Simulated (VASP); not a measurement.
TlAgS2: single point with PBE

The system is TlAgS2.

```
CELL_PARAMETERS angstrom
2.09890 1.21180 6.78063
-2.09890 1.21180 6.78063
0.00000 -2.42360 6.78063
ATOMIC_POSITIONS crystal
Ag 0.00834 0.00834 0.00834
Tl 0.49231 0.49231 0.49231
S 0.37010 0.37010 0.37010
S 0.87926 0.87926 0.87926
```

```json
{
  "Program": "VASP 6.6.1",
  "Task": "single point",
  "Functional": "PBE",
  "Potentials or basis": "VASP PAW PBE potentials, release 64 (Ag, Tl_d, S)",
  "Cutoff": "500 eV",
  "k mesh": "6 × 6 × 6",
  "Occupations": "fermi-dirac, width 0.02 eV",
  "Spin": "no spin polarisation"
}
```

```json
{
 "Pressure": "1.5 GPa",
 "Largest force": "0.174 eV/Å",
 "Band gap on the k mesh": "zero (bands 18 and 19 overlap by 0.32 eV)"
}
```

Forces on the atoms (eV/Å):
```
Ag   0.000  0.000 -0.011
Tl   0.000  0.000  0.067
S    0.000  0.000 -0.174
S    0.000  0.000  0.118
```

Stress tensor (GPa, compression positive):
```
1.36 0.00 0.00
0.00 1.36 0.00
0.00 0.00 1.64
```

Levels at points of the mesh, in eV from the Fermi level:
```csv
k point,band 15,band 16,band 17,band 18,band 19,band 20,band 21,band 22
"(0.00, 0.00, 0.00)",-2.13,-1.40,-0.63,0.24,0.24,2.22,4.48,4.48
"(0.50, 0.00, 0.00)",-2.70,-2.52,-2.23,-1.24,1.05,3.13,4.57,5.41
"(0.50, 0.50, 0.00)",-2.97,-2.63,-1.17,-1.01,0.26,2.36,3.96,5.28
"(0.50, 0.50, 0.50)",-2.05,-2.05,-0.03,0.13,0.13,2.59,4.40,4.70
```

Wall time 5.3 min on 1 thread of Intel Xeon 8481C, with other jobs on the host, peak memory 0.4 GiB.

Caveat: spin-orbit coupling is left out, which moves the levels of the heavy elements.
